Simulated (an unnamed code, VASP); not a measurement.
# C in VASP and in the unnamed code

Contents of INCAR:

```
SYSTEM = C
PREC = Accurate ; ENCUT = 520
EDIFF = 1E-6 ; ISMEAR = 0
SIGMA = 0.03 ; LREAL = .False.
LASPH = .True. ; NELM = 60
ALGO = Normal ; ISIF = 2
LWAVE = .False. ; LCHARG = .True.
GGA = PE ; IVDW = 12
LELF = .True. ; LVHAR = .True.
NBANDS = 11
```

Contents of KPOINTS:

```
regular mesh
0
Gamma
  16 16 16
  0 0 0
```

File POSCAR:

```
C
1.0
    0.0000000000      2.1341012763      3.3978816909
    1.2327815012      0.0000000000      3.3978816909
    1.2327815012      2.1341012763      0.0000000000
C
2
Direct
    0.1491248011      0.8508751989      0.1491248011
    0.8508751989      0.1491248011      0.8508751989
```

Input for the unnamed code:

```yaml
crystal:
  lattice:
    - [0.0, 2.1341012763, 3.3978816909]
    - [1.2327815012, 0.0, 3.3978816909]
    - [1.2327815012, 2.1341012763, 0.0]
  atoms:
    - { symbol: C, position: [0.1491248011, 0.8508751989, 0.1491248011] }
    - { symbol: C, position: [0.8508751989, 0.1491248011, 0.8508751989] }
basis:
  ecutwfc: 520.0
kpoints:
  mp_grid: { grid: [16, 16, 16] }
hamiltonian:
  xc: pbe
  pseudopotentials: { kind: paw, paw: { folder: soft_1 } }
  dispersion: d3bj
scf:
  occupations: { method: gaussian, width: 0.03 }
output:
  forces: true
  stress: true
  eigenvalues: true
```

Alike in both runs: task single point; functional PBE; dispersion D3(BJ); k mesh 16 × 16 × 16; occupations gaussian, width 0.03 eV; no spin polarisation.

```csv
,VASP,unnamed code
version,VASP 6.6.1,unnamed code
potentials or method,"VASP PAW PBE potentials, release 64 (C)","scalar-relativistic, plane waves, PAW"
plane-wave cutoff (eV),520,520
valence electrons in the cell,8,8
```

The unnamed code gave:

| Quantity | Value |
| --- | --- |
| gap on the k mesh at the Fermi level (eV) | none |
| pressure (GPa) | 11.9 |
| traceless stress, the component that is largest in VASP (GPa) | 26.36 |
| rms of the force components (eV/Å) | 5.496 |

Task: What did VASP give for the same quantities?

Result: gap on the k mesh at the Fermi level (eV): none; pressure (GPa): 12.2; traceless stress, the component that is largest in VASP (GPa): 26.88; rms of the force components (eV/Å): 5.515.

Atom by atom the forces differ by 0.019 eV/Å (rms over components). A gap of «none» marks a metal or a gap that the smearing closes.

How long it took:

- unnamed code: 2.9 s of wall time on 1 thread of an AMD EPYC 9R45 (Zen 5), started by `dft run input.yaml --threads 1 --pin off --max-ram 2048MiB --backend cpu --events-out ev --progress --plain --runs-dir out`.

Each time is that of a single run on a shared host, so it is rough. A time includes anything else that the run computed. The unnamed code was a development build.
